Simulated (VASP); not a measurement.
Here is a VASP 6.6.1 calculation.

Contents of INCAR:

```
SYSTEM = K
PREC     = Accurate       ! precision mode
ENCUT    = 520            ! plane-wave cutoff, eV
EDIFF    = 1E-6           ! SCF threshold, eV
ISMEAR   = 0              ! smearing method
SIGMA    = 0.1            ! smearing width, eV
LREAL    = .FALSE.        ! projectors in reciprocal space
LASPH    = .TRUE.         ! aspherical terms in the spheres
NELM     = 80             ! most SCF steps
ALGO     = Fast           ! electronic algorithm
ISIF     = 2              ! what is computed and relaxed
LWAVE    = .FALSE.        ! write WAVECAR
LCHARG   = .TRUE.         ! write CHGCAR
GGA      = PE             ! functional
LELF     = .TRUE.         ! ELF
LVHAR    = .TRUE.       
NBANDS   = 20             ! bands
```

The input KPOINTS:

```
regular mesh
0
G
  4 4 4
  0 0 0
```

File POSCAR:

```
K
1.0
    8.0255864833      0.6347105898     -0.0689868264
   -1.6329119722      4.1042909330     -0.1119340549
   -2.9926154199     -1.6050633147      6.6248037266
K
3
Direct
    0.4629560254      0.9431706381      0.2102882485
    0.1334126265      0.3569262863      0.5391069237
    0.7981315612      0.6325048243      0.8793515742
```

Potentials or basis: VASP PAW PBE potentials, release 64 (K_sv).

The run is started by

```bash
$ cat potpaw_PBE.64/K_sv/POTCAR > POTCAR
$ mpirun -np 1 vasp_std > vasp.out
```

(1) Predict the largest force.

(2) Estimate the band gap on the k mesh.

## Answers

(1) 0.021 eV/Å.

(2) zero (an odd number of electrons rules out a gap without spin polarisation).

Caveat: the k points lie up to 0.37 Å⁻¹ apart, too coarse for converged energies and pressures of a metal.

Time and hardware: the PBE single point behind this (3 atoms in its input) needed 3.5 min on one MPI rank of Intel Xeon Platinum 8375C (Ice Lake). The host was shared, so the time is rough.
